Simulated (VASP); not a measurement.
# AlFe4 (Pm-3m) in VASP: notebook

The runs below take AlFe4 through single point, with PBE.

Program: VASP 6.6.1. These are calculated values, not measurements. Logs are shortened: lines on timing, memory, paths and dates and some standing lists are left out, and cuts for length are marked.

### Step 1. The cell of the first run

The structure is cubic, space group Pm-3m (No. 221). The conventional cell has a = 4.051 Å, b = 4.051 Å, c = 4.051 Å, α = 90.00°, β = 90.00°, γ = 90.00°. Within 2.7 Å of Al (site symmetry m-3m) lie 6 Fe at 2.03 Å. Within 2.7 Å of Fe (site symmetry 4/mmm) lie 2 Al at 2.03 Å. Fe (site symmetry m-3m) has 12 Fe at 2.86 Å and 8 Al at 3.51 Å within 3.8 Å.

### Step 2. Single point, PBE, collinear spin, ferromagnetic start

INCAR

```
ALGO = Normal
EDIFF = 1E-6
ENCUT = 520
GGA = PE
ISIF = 2
ISMEAR = 0
ISPIN = 2
LASPH = True
LCHARG = False
LMAXMIX = 4
LORBIT = 11
LREAL = False
LWAVE = False
MAGMOM = 0 4 4 4 4
NBANDS = 30
NELM = 150
PREC = Accurate
SIGMA = 0.1
```

KPOINTS

```
k-points
0
Gamma
  4 4 4
```

POSCAR

```
AlFe4
1.0
    4.0514180000      0.0000000000      0.0000000000
    0.0000000000      4.0514180000      0.0000000000
    0.0000000000      0.0000000000      4.0514180000
Al Fe
1 4
Direct
    0.0000000000      0.0000000000      0.0000000000
    0.5000000000      0.0000000000      0.0000000000
    0.0000000000      0.5000000000      0.0000000000
    0.0000000000      0.0000000000      0.5000000000
    0.5000000000      0.5000000000      0.5000000000
```

Potentials or basis: VASP PAW PBE potentials, release 64 (Al, Fe).

The run is started by

```
cat potpaw_PBE.64/Al/POTCAR potpaw_PBE.64/Fe/POTCAR > POTCAR
mpirun -np 1 vasp_std > vasp.out
```

OUTCAR:

```text
EDIFF = 1E-6
   ENCUT = 520
   GGA = PE
   ISIF = 2
   ISMEAR = 0
   ISPIN = 2
   LASPH = True
   LORBIT = 11
   LREAL = False
   NELM = 150
   PREC = Accurate

 ion  position               nearest neighbor table
   1  0.000  0.000  0.000-   2 2.03   3 2.03   4 2.03   4 2.03   3 2.03   2 2.03
   2  0.500  0.000  0.000-   1 2.03   1 2.03   4 2.86   5 2.86   4 2.86   5 2.86   3 2.86   5 2.86
                             5 2.86   3 2.86   3 2.86   4 2.86   4 2.86   3 2.86
   3  0.000  0.500  0.000-   1 2.03   1 2.03   4 2.86   5 2.86   4 2.86   5 2.86   2 2.86   2 2.86
                             4 2.86   4 2.86   2 2.86   5 2.86   5 2.86   2 2.86
   4  0.000  0.000  0.500-   1 2.03   1 2.03   3 2.86   5 2.86   2 2.86   2 2.86   3 2.86   3 2.86
                             5 2.86   3 2.86   2 2.86   5 2.86   2 2.86   5 2.86
   5  0.500  0.500  0.500-   2 2.86   3 2.86   4 2.86   2 2.86   3 2.86   2 2.86   4 2.86   2 2.86
                             3 2.86   4 2.86   3 2.86   4 2.86

  LATTYP: Found a simple cubic cell.
 ALAT       =     4.0514180000

  Lattice vectors:

 A1 = (   4.0514180000,   0.0000000000,   0.0000000000)
 A2 = (   0.0000000000,   4.0514180000,   0.0000000000)
 A3 = (   0.0000000000,   0.0000000000,   4.0514180000)

Analysis of symmetry for initial positions (statically):
=====================================================================
 Subroutine PRICEL returns:
 Original cell was already a primitive cell.

 Routine SETGRP: Setting up the symmetry group for a
 simple cubic supercell.

 Subroutine GETGRP returns: Found 48 space group operations
 (whereof 48 operations were pure point group operations)
 out of a pool of 48 trial point group operations.

The static configuration has the point symmetry O_h .

Analysis of symmetry for dynamics (positions and initial velocities):
=====================================================================
 Subroutine PRICEL returns:
 Original cell was already a primitive cell.

 Routine SETGRP: Setting up the symmetry group for a
 simple cubic supercell.

 Subroutine GETGRP returns: Found 48 space group operations
 (whereof 48 operations were pure point group operations)
 out of a pool of 48 trial point group operations.

The dynamic configuration has the point symmetry O_h .

Analysis of structural, dynamic, and magnetic symmetry:
=====================================================================
 Subroutine PRICEL returns:
 Original cell was already a primitive cell.

 Routine SETGRP: Setting up the symmetry group for a
 simple cubic supercell.

 Subroutine GETGRP returns: Found 48 space group operations
[... 128 lines left out ...]
  volume of cell :       66.50
 maximum number of plane-waves:      1803
   NGX = 15   NGY = 15   NGZ = 15

 number of electron      35.0000000 magnetization      16.0000000

 number of electron      34.9999999 magnetization       9.4351501

 Free energy of the ion-electron system (eV)
  ---------------------------------------------------
  ext. energy  EPLUGINS =         0.00000000
  ---------------------------------------------------
  free energy    TOTEN  =       -30.04187928 eV

  energy without entropy =      -30.00892966  energy(sigma->0) =      -30.02540447

 E-fermi :   5.2484     XC(G=0): -11.8434

 val. band max:        5.2475956030   @ k =   0.5000   0.2500   0.0000
 cond. band min:       5.2827527994   @ k =   0.2500   0.0000   0.0000
 fundamental gap:      0.0351571964
 Fermi energy:         5.2483916463

 spin component 1

 k-point     1 :       0.0000    0.0000    0.0000
  band No.  band energies     occupation
      1      -3.6031      1.00000
      2       0.6871      1.00000
      3       1.3166      1.00000
      4       1.3166      1.00000
      5       1.3613      1.00000
      6       1.3613      1.00000
[... 309 lines left out ...]
     28       8.7663      0.00000
     29      18.3268      0.00000
 Fermi energy:         5.2483916463

 spin component 2

 k-point     1 :       0.0000    0.0000    0.0000
  band No.  band energies     occupation
      1      -3.5004      1.00000
      2       1.5032      1.00000
      3       3.0413      1.00000
      4       3.0414      1.00000
      5       3.0414      1.00000
      6       3.2091      1.00000
[... 309 lines left out ...]
     28      10.4571      0.00000
     29      18.5040      0.00000
 [bands above 29 left out]

------------------------ aborting loop because EDIFF is reached ----------------------------------------

  FORCE on cell =-STRESS in cart. coord.  units (eV):
  Direction    XX          YY          ZZ          XY          YZ          ZX
  --------------------------------------------------------------------------------------
  -------------------------------------------------------------------------------------
  Total        8.5368178      8.5368178      8.5368178      0.0000000     -0.0000000     -0.0000000
  in kB      205.6768610    205.6768610    205.6768610      0.0000000     -0.0000000     -0.0000000
  external PRESSURE =     205.6768610 kB  Pullay stress =       0.0000000 kB

 VOLUME and BASIS-vectors are now :
 -----------------------------------------------------------------------------
  energy-cutoff  :      520.00
  volume of cell :       66.50
      direct lattice vectors                 reciprocal lattice vectors
     4.051418000  0.000000000  0.000000000     0.246827160  0.000000000  0.000000000
     0.000000000  4.051418000  0.000000000     0.000000000  0.246827160  0.000000000
     0.000000000  0.000000000  4.051418000     0.000000000  0.000000000  0.246827160

 POSITION                                       TOTAL-FORCE (eV/Angst)
 -----------------------------------------------------------------------------------
      0.00000      0.00000      0.00000         0.000000      0.000000      0.000000
      2.02571      0.00000      0.00000         0.000000      0.000000      0.000000
      0.00000      2.02571      0.00000         0.000000      0.000000      0.000000
      0.00000      0.00000      2.02571         0.000000      0.000000      0.000000
      2.02571      2.02571      2.02571         0.000000      0.000000      0.000000
 -----------------------------------------------------------------------------------
    total drift:                                0.000000     -0.000000      0.000000

  FREE ENERGIE OF THE ION-ELECTRON SYSTEM (eV)
  ---------------------------------------------------
  free  energy   TOTEN  =       -30.0418792772 eV

  energy  without entropy=      -30.0089296594  energy(sigma->0) =      -30.02540447

 total charge

# of ion       s       p       d       tot
------------------------------------------
    1        0.588   0.645   0.000   1.233
    2        0.440   0.477   6.405   7.322
    3        0.440   0.477   6.405   7.322
    4        0.440   0.477   6.405   7.322
    5        0.361   0.312   5.959   6.632
--------------------------------------------------
tot          2.268   2.387  25.175  29.831

 magnetization (x)

# of ion       s       p       d       tot
------------------------------------------
    1       -0.017  -0.074   0.000  -0.092
    2       -0.008  -0.040   2.194   2.147
    3       -0.008  -0.040   2.194   2.147
    4       -0.008  -0.040   2.194   2.147
    5        0.006  -0.020   3.224   3.211
--------------------------------------------------
tot         -0.036  -0.213   9.808   9.559
```

OSZICAR:

```text
N       E                     dE             d eps       ncg     rms          rms(c)
DAV:   1     0.250981835710E+03    0.25098E+03   -0.14659E+04  1200   0.137E+03
DAV:   2    -0.197557585813E+02   -0.27074E+03   -0.25515E+03  1200   0.303E+02
DAV:   3    -0.354897029749E+02   -0.15734E+02   -0.14820E+02  1368   0.997E+01
DAV:   4    -0.358449954396E+02   -0.35529E+00   -0.35387E+00  1456   0.137E+01
DAV:   5    -0.358577289994E+02   -0.12734E-01   -0.12731E-01  1432   0.220E+00    0.281E+01
DAV:   6    -0.598172432595E+02   -0.23960E+02   -0.13884E+02  1386   0.140E+02    0.747E+01
DAV:   7    -0.305584908986E+02    0.29259E+02   -0.48919E+01  1400   0.874E+01    0.121E+01
DAV:   8    -0.299923672405E+02    0.56612E+00   -0.67001E+00  1350   0.352E+01    0.564E+00
DAV:   9    -0.301490404534E+02   -0.15667E+00   -0.64747E-01  1636   0.108E+01    0.573E+00
DAV:  10    -0.300384624552E+02    0.11058E+00   -0.35035E-01  1566   0.123E+01    0.176E+00
DAV:  11    -0.300423060963E+02   -0.38436E-02   -0.70366E-02  1612   0.235E+00    0.126E+00
DAV:  12    -0.300425021609E+02   -0.19606E-03   -0.94878E-03  1356   0.191E+00    0.810E-01
DAV:  13    -0.300417678848E+02    0.73428E-03   -0.31683E-03  1728   0.823E-01    0.446E-01
DAV:  14    -0.300421327977E+02   -0.36491E-03   -0.55150E-04  1490   0.219E-01    0.330E-01
DAV:  15    -0.300418619315E+02    0.27087E-03   -0.59049E-04  1850   0.581E-01    0.484E-02
DAV:  16    -0.300418786587E+02   -0.16727E-04   -0.96286E-05  1516   0.110E-01    0.248E-02
DAV:  17    -0.300418792772E+02   -0.61848E-06   -0.50224E-06  1248   0.249E-02
   1 F= -.30041879E+02 E0= -.30025404E+02  d E =-.329496E-01  mag=     9.4334
```

stdout:

```text
POSCAR found type information on POSCAR AlFe
 POSCAR found :  2 types and       5 ions
 scaLAPACK will be used
 LDA part: xc-table for (Slater+PW92), standard interpolation
 POSCAR, INCAR and KPOINTS ok, starting setup
 FFT: planning ... GRIDC
 FFT: planning ... GRID_SOFT
 FFT: planning ... GRID
 WAVECAR not read
 entering main loop
```

Wall time 46 s (1 thread of Intel Xeon Platinum 8375C at 2.90GHz (Ice Lake), shared host); peak memory 0.19 GiB.

What came out:

- Free energy: -30.0419 eV
- Pressure: 20.6 GPa
- Net moment: 9.44 μB per cell
- Site moments: Al -0.09; Fe +2.15, +3.21 μB
- Valence electrons inside the program's atomic spheres: Al 1.23; Fe 7.32, 6.63

Caveat: the k points lie up to 0.39 Å⁻¹ apart.

### Step 3. Single point, PBE, collinear spin, ferromagnetic start

This run uses another cell than the first one, of 15.66 Å³/atom, 1.177 times its volume.

INCAR

```
SYSTEM = AlFe4
  PREC = Accurate
  ENCUT = 520
  EDIFF = 1E-6
  ISMEAR = 0
  SIGMA = 0.1
  LREAL = .FALSE.
  LASPH = .TRUE.
  NELM = 150
  ALGO = Fast
  ISIF = 2
  LWAVE = .FALSE.
  LCHARG = .FALSE.
  ISPIN = 2
  MAGMOM = 0 4 4 4 4
  LORBIT = 11
  LMAXMIX = 4
  GGA = PE
  NBANDS = 30
```

KPOINTS

```
Automatic mesh
0
G
  4 4 4
  0 0 0
```

Edit POSCAR of step 2 so:

```diff
@@ -2,5 +2,5 @@
 1.0
-    4.0514180000      0.0000000000      0.0000000000
-    0.0000000000      4.0514180000      0.0000000000
-    0.0000000000      0.0000000000      4.0514180000
+    4.2781841651      0.0000000000      0.0000000000
+    0.0000000000      4.2781841651      0.0000000000
+    0.0000000000      0.0000000000      4.2781841651
 Al Fe
```

Potentials or basis: VASP PAW PBE potentials, release 64 (Al, Fe).

The run is started by

```
cat potpaw_PBE.64/Al/POTCAR potpaw_PBE.64/Fe/POTCAR > POTCAR
mpirun -np 1 vasp_std > vasp.out
```

It took 42 s on 1 thread of Intel Xeon Platinum 8375C at 2.90GHz (Ice Lake), shared host; peak memory 0.21 GiB.

It converged, with:

| Item | Value |
| --- | --- |
| Free energy | -30.7479 eV |
| Pressure | 0.3 GPa |
| Net moment | 10.06 μB per cell |
| Site moments | Al -0.10; Fe +2.39, +3.24 μB |
| Valence electrons inside the program's atomic spheres | Al 1.10; Fe 7.06, 6.52 |

Levels at points of the mesh, in eV from the Fermi level:
Spin up:
```
           k point  band 18  band 19  band 20  band 21  band 22  band 23  band 24  band 25  band 26  band 27
(0.00, 0.00, 0.00)    -1.39    -1.21    -1.21    -1.21    -0.29    -0.29    -0.29     4.08     4.08     4.24
(0.50, 0.00, 0.00)    -1.86    -1.84    -1.74    -1.51    -1.21     2.28     2.28     4.47     4.47     4.59
(0.50, 0.50, 0.00)    -1.99    -1.78    -1.69    -0.90    -0.57    -0.57    -0.49     3.95     5.63     6.40
(0.50, 0.50, 0.50)    -1.53    -1.35    -1.35    -1.35    -0.48    -0.48    -0.48     1.58     1.58     1.58
```
Spin down:
| k point | band 10 | band 11 | band 12 | band 13 | band 14 | band 15 |
| --- | --- | --- | --- | --- | --- | --- |
| (0.00, 0.00, 0.00) | -0.37 | -0.18 | -0.18 | -0.08 | -0.08 | -0.08 |
| (0.50, 0.00, 0.00) | -0.92 | -0.55 | -0.14 | 0.21 | 0.42 | 0.42 |
| (0.50, 0.50, 0.00) | -0.78 | -0.47 | -0.11 | 0.05 | 0.05 | 0.60 |
| (0.50, 0.50, 0.50) | -0.48 | -0.48 | 0.00 | 0.00 | 0.00 | 0.21 |

Caveat: the k points lie up to 0.37 Å⁻¹ apart.
